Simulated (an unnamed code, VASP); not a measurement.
**InP: VASP beside the unnamed code**

The input INCAR:

```
ALGO = Normal
EDIFF = 1E-7
ENCUT = 520
GGA = PS
ISIF = 2
ISMEAR = 0
LASPH = True
LCHARG = False
LREAL = False
LWAVE = False
NBANDS = 16
NELM = 80
PREC = Accurate
SIGMA = 0.15
```

File KPOINTS:

```
k-points
0
Gamma
  16 16 16
```

The input POSCAR:

```
InP
1.0
    0.0000000000      2.6159232338      3.4007002039
    2.6159232338      0.0000000000      3.4007002039
    2.6159232338      2.6159232338      0.0000000000
In P
1 1
Direct
    0.0000000000      0.0000000000      0.0000000000
    0.5000000000      0.5000000000      0.5000000000
```

Input for the unnamed code:

```yaml
crystal:
  lattice:
    - [0.0, 2.6159232338, 3.4007002039]
    - [2.6159232338, 0.0, 3.4007002039]
    - [2.6159232338, 2.6159232338, 0.0]
  atoms:
    - { symbol: In, position: [0.0, 0.0, 0.0] }
    - { symbol: P, position: [0.5, 0.5, 0.5] }
basis:
  ecutwfc: 420
kpoints:
  mp_grid: { grid: [16, 16, 16] }
hamiltonian:
  xc: pbesol
scf:
  occupations: { method: gaussian, width: 0.15 }
output:
  forces: true
  stress: true
  eigenvalues: true
```

Alike in both runs: task single point; functional PBEsol; k mesh 16 × 16 × 16; occupations gaussian, width 0.15 eV; no spin polarisation.

```csv
,VASP,unnamed code
version,VASP 6.6.1,unnamed code
potentials or method,"VASP PAW PBE potentials, release 64 (In_d, P)","scalar-relativistic, plane waves, PAW"
plane-wave cutoff (eV),520,420
valence electrons in the cell,18,18
```

```tsv
	VASP	unnamed code	unnamed code less VASP
gap on the k mesh at the Fermi level (eV)	none	none	-
pressure (GPa)	-1.7	-1.6	+0.01
traceless stress, the component that is largest in VASP (GPa)	-6.94	-6.93	+0.009
```

VASP's potentials were made for PBE, not for PBEsol. A gap of «none» marks a metal or a gap that the smearing closes.

Cost of the runs:

|  | VASP | unnamed code |
| --- | --- | --- |
| wall time | not given | 31 s |
| run on | 1 core | 1 thread |
| processor | Intel Xeon 6975P-C (Granite Rapids) | Intel Xeon at 2.5 GHz (Skylake/Cascade Lake) |
| launch command | `mpirun -np 1 vasp_std > vasp.out` | `dft run input.yaml --threads 1 --pin off --max-ram 2560MiB --backend cpu --events-out ev --progress --plain --runs-dir out` |

Each run was timed once on a shared host, so it is rough. A time includes anything else that the run computed. The unnamed code was a development build.
